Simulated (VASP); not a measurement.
Crystal: CsPbBr3.

```
CELL_PARAMETERS angstrom
5.87000 0.00000 0.00000
0.00000 5.87000 0.00000
0.00000 0.00000 5.87000
ATOMIC_POSITIONS crystal
Cs 0.50000 0.50000 0.50000
Pb 0.00000 0.00000 0.00000
Br 0.50000 0.00000 0.00000
Br 0.00000 0.50000 0.00000
Br 0.00000 0.00000 0.50000
```

Base run:

* Program: VASP 6.6.1
* Functional: PBEsol
* Potentials or basis: VASP PAW PBE potentials, release 64 (Cs_sv, Pb_d, Br)
* Cutoff: 520 eV
* k mesh: 6 × 6 × 6
* Occupations: gaussian, width 0.01 eV
* Spin: no spin polarisation

Its results: band gap on the k mesh 1.43 eV; pressure 0.0 GPa.

Task: The run is repeated on the same cell with these changes: functional from PBEsol to LDA; potentials or basis from VASP PAW PBE potentials, release 64 (Cs_sv, Pb_d, Br) to VASP PAW LDA potentials, release 64 (Cs_sv, Pb_d, Br). What comes out?

Result: Band gap on the k mesh 1.36 eV; pressure -1.1 GPa.

Caveats: spin-orbit coupling is left out, which moves the levels of the heavy elements; the PAW data sets were made with another functional, which shifts forces and pressure a little (at least some runs).

A k mesh can miss the band edges.

Wall-clock times with 5 atoms in the input: LDA single point, 54 s; PBEsol single point, 59 s. They ran on one MPI rank of Intel Xeon 6975P-C (Granite Rapids). Launch command: `mpirun -np 1 vasp_std > vasp.out`. The times give a sense of scale, and aren't a controlled comparison. The hosts were shared with other jobs, which can slow a run.
